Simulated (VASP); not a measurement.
# TaTl3Ag3 (R-3m) in VASP: notebook

TaTl3Ag3 is run at these levels: PBE; tasks: single point.

All numbers are computed with VASP 6.6.1; they aren't measurements. Logs are shortened: lines on timing, memory, paths and dates and some standing lists are left out, and cuts for length are marked.

### 1 The cell of the first run

It takes space group R-3m (No. 166, trigonal). Conventional cell: a = 6.124 Å, b = 6.124 Å, c = 15.053 Å, α = 90.00°, β = 90.00°, γ = 120.00°. Within 4.0 Å of Ta (site symmetry -3m) lie 6 Tl at 3.06 Å and 6 Ag at 3.07 Å. Tl (site symmetry 2/m) has 2 Ta at 3.06 Å and 4 Tl at 3.06 Å and 4 Ag at 3.07 Å within 4.0 Å. Within 4.0 Å of Ag (site symmetry 2/m) lie 4 Ag at 3.06 Å and 4 Tl at 3.07 Å and 2 Ta at 3.07 Å.

The cell was generated, and may not be a known phase.

### 2 Single point, PBE

Contents of INCAR:

```
SYSTEM = TaTl3Ag3
PREC = Accurate
ENCUT = 500
EDIFF = 1E-6
ISMEAR = 0
SIGMA = 0.1
LREAL = .FALSE.
LASPH = .TRUE.
NELM = 120
ALGO = Normal
ISIF = 2
LWAVE = .FALSE.
LCHARG = .FALSE.
GGA = PE
NBANDS = 50
GGA_COMPAT = .FALSE.
```

Contents of KPOINTS:

```
Automatic mesh
0
G
  3 3 3
  0 0 0
```

Contents of POSCAR:

```
TaTl3Ag3
1.0
    3.0619297890      1.7678059879      5.0177917839
   -3.0619297890      1.7678059879      5.0177917839
    0.0000000000     -3.5356119758      5.0177917839
Ta Tl Ag
1 3 3
Direct
    0.0000000000      0.0000000000      0.0000000000
    0.0000000000      0.5000000000      0.5000000000
    0.5000000000      0.5000000000      0.0000000000
    0.5000000000      0.0000000000      0.5000000000
    0.5000000000      0.0000000000      0.0000000000
    0.0000000000      0.0000000000      0.5000000000
    0.0000000000      0.5000000000      0.0000000000
```

Potentials or basis: VASP PAW PBE potentials, release 64 (Ta_pv, Tl_d, Ag).

On the command line:

```
$ cat potpaw_PBE.64/Ta_pv/POTCAR potpaw_PBE.64/Tl_d/POTCAR potpaw_PBE.64/Ag/POTCAR > POTCAR
$ mpirun -np 1 vasp_std > vasp.out
```

OUTCAR:

```text
SYSTEM = TaTl3Ag3
   PREC = Accurate
   ENCUT = 500
   EDIFF = 1E-6
   ISMEAR = 0
   LREAL = .FALSE.
   LASPH = .TRUE.
   NELM = 120
   ISIF = 2
   GGA = PE

 ion  position               nearest neighbor table
   1  0.000  0.000  0.000-   2 3.06   4 3.06   2 3.06   4 3.06   3 3.06   3 3.06   6 3.07   6 3.07
                             7 3.07   7 3.07   5 3.07   5 3.07
   2  0.000  0.500  0.500-   1 3.06   3 3.06   1 3.06   3 3.06   4 3.06   4 3.06   7 3.07   7 3.07
                             6 3.07   6 3.07
   3  0.500  0.500  0.000-   2 3.06   4 3.06   4 3.06   2 3.06   1 3.06   1 3.06   5 3.07   5 3.07
                             7 3.07   7 3.07
   4  0.500  0.000  0.500-   1 3.06   3 3.06   3 3.06   1 3.06   2 3.06   2 3.06   5 3.07   5 3.07
                             6 3.07   6 3.07
   5  0.500  0.000  0.000-   6 3.06   6 3.06   7 3.06   7 3.06   4 3.07   4 3.07   3 3.07   1 3.07
                             1 3.07   3 3.07
   6  0.000  0.000  0.500-   5 3.06   7 3.06   7 3.06   5 3.06   1 3.07   1 3.07   2 3.07   4 3.07
                             4 3.07   2 3.07
   7  0.000  0.500  0.000-   6 3.06   6 3.06   5 3.06   5 3.06   2 3.07   2 3.07   1 3.07   3 3.07
                             3 3.07   1 3.07

  LATTYP: Found a trigonal (rhomboedric) cell.
 ALAT       =     6.1383048499
 COS(alpha) =     0.5023505308

  Lattice vectors:

 A1 = (   3.0619297890,   1.7678059879,   5.0177917839)
 A2 = (  -3.0619297890,   1.7678059879,   5.0177917839)
 A3 = (   0.0000000000,  -3.5356119758,   5.0177917839)

Analysis of symmetry for initial positions (statically):
=====================================================================
 Subroutine PRICEL returns:
 Original cell was already a primitive cell.

 Routine SETGRP: Setting up the symmetry group for a
 trigonal (rhombohedral) supercell.

 Subroutine GETGRP returns: Found 12 space group operations
 (whereof 12 operations were pure point group operations)
 out of a pool of 12 trial point group operations.

The static configuration has the point symmetry D_3d.

Analysis of symmetry for dynamics (positions and initial velocities):
=====================================================================
 Subroutine PRICEL returns:
 Original cell was already a primitive cell.

 Routine SETGRP: Setting up the symmetry group for a
 trigonal (rhombohedral) supercell.

 Subroutine GETGRP returns: Found 12 space group operations
 (whereof 12 operations were pure point group operations)
 out of a pool of 12 trial point group operations.

The dynamic configuration has the point symmetry D_3d.

 Subroutine INISYM returns: Found 12 space group operations
 (whereof 12 operations are pure point group operations),
 and found     1 'primitive' translations

----------------------------------------------------------------------------------------

                                     Primitive cell

  volume of cell :     162.9648

  direct lattice vectors                    reciprocal lattice vectors
     3.061929789  1.767805988  5.017791784     0.163295710  0.094278822  0.066430284
    -3.061929789  1.767805988  5.017791784    -0.163295710  0.094278822  0.066430284
     0.000000000 -3.535611976  5.017791784     0.000000000 -0.188557645  0.066430284

  length of vectors
     6.138304850  6.138304850  6.138304850     0.199917403  0.199917403  0.199917403

  position of ions in fractional coordinates (direct lattice)
     0.000000000  0.000000000  0.000000000
     1.000000000  0.500000000  0.500000000
     0.500000000  0.500000000  1.000000000
     0.500000000  1.000000000  0.500000000
     0.500000000  1.000000000  1.000000000
     1.000000000  1.000000000  0.500000000
     1.000000000  0.500000000  1.000000000

  ion indices of the primitive-cell ions
   primitive index   ion index
                 1           1
                 2           2
                 3           3
                 4           4
                 5           5
                 6           6
                 7           7

----------------------------------------------------------------------------------------

 KPOINTS: Automatic mesh

Automatic generation of k-mesh.
 Grid dimensions read from file:
 generate k-points for:    3    3    3

 Generating k-lattice:

  Cartesian coordinates                     Fractional coordinates (reciprocal lattice)
     0.054431903  0.031426274  0.022143428     0.333333333 -0.000000000  0.000000000
    -0.054431903  0.031426274  0.022143428    -0.000000000  0.333333333  0.000000000
     0.000000000 -0.062852548  0.022143428     0.000000000  0.000000000  0.333333333

  Length of vectors
     0.066639134  0.066639134  0.066639134

  Shift w.r.t. Gamma in fractional coordinates (k-lattice)
     0.000000000  0.000000000  0.000000000

 Subroutine IBZKPT returns following result:
 ===========================================

 Found      6 irreducible k-points:

 Following reciprocal coordinates:
            Coordinates               Weight
  0.000000  0.000000  0.000000      1.000000
  0.333333 -0.000000  0.000000      6.000000
  0.333333  0.333333  0.000000      6.000000
 -0.333333  0.333333  0.000000      6.000000
  0.333333  0.333333  0.333333      2.000000
 -0.333333  0.333333  0.333333      6.000000
   k-points           NKPTS =      6   k-points in BZ     NKDIM =      6   number of bands    NBANDS=     50
   number of dos      NEDOS =    301   number of ions     NIONS =      7
   total plane-waves  NPLWV = 110592
   dimension x,y,z NGX =    48 NGY =   48 NGZ =   48
   dimension x,y,z NGXF=    96 NGYF=   96 NGZF=   96
   ions per type =               1   3   3
   NGX,Y,Z   is equivalent  to a cutoff of  13.00, 13.00, 13.00 a.u.
   NGXF,Y,Z  is equivalent  to a cutoff of  26.00, 26.00, 26.00 a.u.
 SYSTEM =  TaTl3Ag3
   PREC   = accura    normal or accurate (medium, high low for compatibility)
   ISTART =      0    job   : 0-new  1-cont  2-samecut
   ICHARG =      2    charge: 1-file 2-atom 10-const
   ISPIN  =      1    spin polarized calculation?
   LNONCOLLINEAR =      F non collinear calculations
   LSORBIT =      F    spin-orbit coupling
   LASPH  =      T    aspherical Exc in radial PAW
   ENCUT  =  500.0 eV  36.75 Ry    6.06 a.u.  11.19 11.19 11.19*2*pi/ulx,y,z
   NELM   =    120;   NELMIN=  2; NELMDL= -5     # of ELM steps
   EDIFF  = 0.1E-05   stopping-criterion for ELM
   LREAL  =      F    real-space projection
   EDIFFG = 0.1E-04   stopping-criterion for IOM
   NSW    =      0    number of steps for IOM
   IBRION =     -1    ionic relax: 0-MD 1-quasi-New 2-CG
   NFREE  =      0    steps in history (QN), initial steepest desc. (CG)
   ISIF   =      2    stress and relaxation
   ISYM   =      2    0-nonsym 1-usesym 2-fastsym
   POTIM  = 0.5000    time-step for ionic-motion
   TEBEG  =    0.0;   TEEND  =   0.0 temperature during run
   PSTRESS=    0.0 pullay stress
   NELECT =      83.0000    total number of electrons
   NUPDOWN=      -1.0000    fix difference up-down
   EMIN   =  10.00;   EMAX   =-10.00  energy-range for DOS
   EFERMI =   0.00;   METHOD = LEGACY
   ISMEAR =     0;   SIGMA  =   0.10  broadening in eV -4-tet -1-fermi 0-gaus
   EFERMI_NEDOS =   21; number of points for ismear=-14 and -15
   IALGO  =     38    algorithm
   IMIX   =      4    mixing-type and parameters
     AMIX     =   0.40;   BMIX     =  1.00
     AMIX_MAG =   1.60;   BMIX_MAG =  1.00
  volume/ion in A,a.u.               =      23.28       157.11
  Fermi-wavevector in a.u.,A,eV,Ry     =   1.307383  2.470596 23.255775  1.709251
  Thomas-Fermi vector in A             =   2.438122
   LORBIT       =      0    0 simple, 1 ext, 2 COOP (PROOUT), +10 PAW based schemes
   GGA     = PE    functional components
   LHFCALC =     F    Hartree Fock is set to
   AEXX    =    0.0000 exact exchange contribution
   IVDW    =     0    specifies the selected vdW correction
   LEPSILON=     F    determine dielectric tensor
   LRPA    =     F    only Hartree local field effects (RPA)
 non-spin polarized calculation
 Gauss-broadening in eV      SIGMA  =   0.10
  energy-cutoff  :      500.00
  volume of cell :      162.96
 maximum number of plane-waves:      4153
 NGX is ok and might be reduce to    48

 number of electron      83.0000001 magnetization

 Free energy of the ion-electron system (eV)
  ---------------------------------------------------
  ext. energy  EPLUGINS =         0.00000000
  ---------------------------------------------------
  free energy    TOTEN  =       -23.59389952 eV

  energy without entropy =      -23.56475974  energy(sigma->0) =      -23.57932963

 E-fermi :   6.5294     XC(G=0): -10.8092

 val. band max:        6.4362723349   @ k =  -0.3333   0.3333   0.3333
 cond. band min:       6.5494399816   @ k =   0.3333   0.3333   0.3333
 fundamental gap:      0.1131676468
 Fermi energy:         6.5294318339

 k-point     1 :       0.0000    0.0000    0.0000
  band No.  band energies     occupation
      1     -28.3978      2.00000
      2     -28.3978      2.00000
      3     -28.2948      2.00000
      4      -6.1172      2.00000
      5      -5.7843      2.00000
      6      -5.7843      2.00000
[... 42 lines left out ...]
     49       8.7141      0.00000
     50      10.2704      0.00000

 k-point     2 :       0.3333   -0.0000    0.0000
  band No.  band energies     occupation
      1     -28.3996      2.00000
      2     -28.3984      2.00000
      3     -28.2952      2.00000
      4      -5.8987      2.00000
      5      -5.6574      2.00000
      6      -5.4780      2.00000
[... 42 lines left out ...]
     49       9.9569      0.00000
     50      11.5075      0.00000

 k-point     3 :       0.3333    0.3333    0.0000
  band No.  band energies     occupation
      1     -28.3995      2.00000
      2     -28.3987      2.00000
      3     -28.2956      2.00000
      4      -5.8978      2.00000
      5      -5.6532      2.00000
      6      -5.4740      2.00000
[... 42 lines left out ...]
     49      10.9297      0.00000
     50      11.1041      0.00000

 k-point     4 :      -0.3333    0.3333    0.0000
  band No.  band energies     occupation
      1     -28.3997      2.00000
      2     -28.3995      2.00000
      3     -28.2956      2.00000
      4      -5.5701      2.00000
      5      -5.5386      2.00000
      6      -5.5365      2.00000
[... 42 lines left out ...]
     49      10.6992      0.00000
     50      12.1463      0.00000

 k-point     5 :       0.3333    0.3333    0.3333
  band No.  band energies     occupation
      1     -28.3981      2.00000
      2     -28.3981      2.00000
      3     -28.2960      2.00000
      4      -6.1154      2.00000
      5      -5.7760      2.00000
      6      -5.7760      2.00000
[... 42 lines left out ...]
     49       9.3087      0.00000
     50      11.6076      0.00000

 k-point     6 :      -0.3333    0.3333    0.3333
  band No.  band energies     occupation
      1     -28.3997      2.00000
      2     -28.3987      2.00000
      3     -28.2960      2.00000
      4      -5.8968      2.00000
      5      -5.6504      2.00000
      6      -5.4690      2.00000
[... 42 lines left out ...]
     49      10.9142      0.00000
     50      11.1434      0.00000

------------------------ aborting loop because EDIFF is reached ----------------------------------------

  FORCE on cell =-STRESS in cart. coord.  units (eV):
  Direction    XX          YY          ZZ          XY          YZ          ZX
  --------------------------------------------------------------------------------------
  -------------------------------------------------------------------------------------
  Total       -0.1124668     -0.1124668     -0.3198800     -0.0000000     -0.0000000      0.0000000
  in kB       -1.1057102     -1.1057102     -3.1448791     -0.0000000     -0.0000000      0.0000000
  external PRESSURE =      -1.7854332 kB  Pullay stress =       0.0000000 kB

 VOLUME and BASIS-vectors are now :
 -----------------------------------------------------------------------------
  energy-cutoff  :      500.00
  volume of cell :      162.96
      direct lattice vectors                 reciprocal lattice vectors
     3.061929789  1.767805988  5.017791784     0.163295710  0.094278822  0.066430284
    -3.061929789  1.767805988  5.017791784    -0.163295710  0.094278822  0.066430284
     0.000000000 -3.535611976  5.017791784     0.000000000 -0.188557645  0.066430284

 POSITION                                       TOTAL-FORCE (eV/Angst)
 -----------------------------------------------------------------------------------
      0.00000      0.00000      0.00000         0.000000     -0.000000     -0.000000
     -1.53096     -0.88390      5.01779        -0.000000     -0.000000     -0.000000
      0.00000      1.76781      5.01779         0.000000     -0.000000     -0.000000
      1.53096     -0.88390      5.01779        -0.000000     -0.000000      0.000000
      1.53096      0.88390      2.50890         0.000000     -0.000000     -0.000000
      0.00000     -1.76781      2.50890        -0.000000     -0.000000     -0.000000
     -1.53096      0.88390      2.50890         0.000000      0.000000      0.000000
 -----------------------------------------------------------------------------------
    total drift:                                0.000000     -0.000000      0.000000

  FREE ENERGIE OF THE ION-ELECTRON SYSTEM (eV)
  ---------------------------------------------------
  free  energy   TOTEN  =       -23.5938995198 eV

  energy  without entropy=      -23.5647597408  energy(sigma->0) =      -23.57932963
```

Run time: 82 s. Hardware: 1 thread of Intel Xeon 8481C, shared host; peak memory 0.35 GiB.

Results:

```yaml
Free_energy: -23.5939 eV
Pressure: -0.2 GPa
Band_gap_on_the_k_mesh: zero (an odd number of electrons rules out a gap without spin polarisation)
```

Levels at points of the mesh, in eV from the Fermi level:
```csv
k point,band 39,band 40,band 41,band 42,band 43,band 44
"(0.00, 0.00, 0.00)",-1.66,-1.35,-1.29,0.48,0.48,0.76
```

Caveat: the k points lie up to 0.42 Å⁻¹ apart, too coarse for converged energies and pressures of a metal; spin-orbit coupling is left out, which moves the levels of the heavy elements.

(Continued in part 2 of 2.)

The gap in the log of VASP goes by the Fermi energy; the results here count the filled bands.